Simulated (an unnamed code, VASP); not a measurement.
## ZrB: VASP beside the unnamed code

The input INCAR:

```
PREC     = Accurate       # precision mode
ENCUT    = 500            # plane-wave cutoff, eV
EDIFF    = 1E-7           # SCF threshold, eV
ISMEAR   = 0              # smearing method
SIGMA    = 0.1            # smearing width, eV
LREAL    = False          # projectors in reciprocal space
LASPH    = True           # aspherical terms in the spheres
NELM     = 120            # most SCF steps
ALGO     = Normal         # electronic algorithm
ISIF     = 3              # what is computed and relaxed
LWAVE    = False          # write WAVECAR
LCHARG   = False          # write CHGCAR
GGA      = PE             # functional
IBRION   = 2              # ionic algorithm
NSW      = 100            # ionic steps
EDIFFG   = -0.05          # ionic threshold
GGA_COMPAT= False        
NELMIN   = 4
```

File KPOINTS:

```
regular mesh
0
Gamma
  8 8 8
```

POSCAR

```
ZrB
1.0
    0.0000000000      2.3250000000      2.3250000000
    2.3250000000      0.0000000000      2.3250000000
    2.3250000000      2.3250000000      0.0000000000
Zr B
1 1
Direct
    0.0000000000      0.0000000000      0.0000000000
    0.5000000000      0.5000000000      0.5000000000
```

Input for the unnamed code:

```yaml
crystal:
  lattice:
    - [0.0, 2.325, 2.325]
    - [2.325, 0.0, 2.325]
    - [2.325, 2.325, 0.0]
  atoms:
    - { symbol: Zr, position: [0.0, 0.0, 0.0] }
    - { symbol: B, position: [0.5, 0.5, 0.5] }
basis:
  ecutwfc: 420
kpoints:
  mp_grid: { grid: [8, 8, 8] }
hamiltonian:
  xc: pbe
scf:
  occupations: { method: gaussian, width: 0.1 }
output:
  forces: true
  stress: true
  eigenvalues: true
relax:
  adjacent_minimum: "off"
  f_tol: 0.05
  max_steps: 80
  cell: { stress_tol: 0.5 }
```

Alike in both runs: task relaxation of cell and atoms; functional PBE; k mesh 8 × 8 × 8; occupations gaussian, width 0.1 eV; no spin polarisation.

|  | VASP | unnamed code |
| --- | --- | --- |
| version | VASP 6.6.1 | unnamed code |
| potentials or method | VASP PAW PBE potentials, release 64 (Zr_sv, B), cutoff 500 eV | scalar-relativistic, plane waves, PAW |
| valence electrons in the cell | 15 | 15 |

|  | VASP | unnamed code | unnamed code less VASP |
| --- | --- | --- | --- |
| gap on the k mesh at the Fermi level, each at its own relaxed structure (eV) | none | none | - |
| relaxed volume (Å³/atom) | 14.78 | 14.73 | -0.048 |
| relaxed cell length with the largest relative difference (Å) | 3.471 | 3.467 | -0.0038 |

A gap of «none» marks a metal or a gap that the smearing closes.

Noted on VASP's run: the volume moved by over 15 %.

Time and hardware:

|  | VASP | unnamed code |
| --- | --- | --- |
| wall time | not given | 3.2 s |
| run on | 1 core | 1 thread |
| processor | AMD EPYC 9R45 (Zen 5) | Intel Xeon Platinum 8581C (Emerald Rapids) |
| launch command | `mpirun -np 1 vasp_std > vasp.out` | `dft run input.yaml --threads 1 --pin off --max-ram 3072MiB --backend cpu --events-out ev --progress --plain --runs-dir out` |

Each run was timed once on a host shared with other jobs, which can slow it. The unnamed code's time covers its whole relaxation, of 5 steps. The unnamed code was a development build.
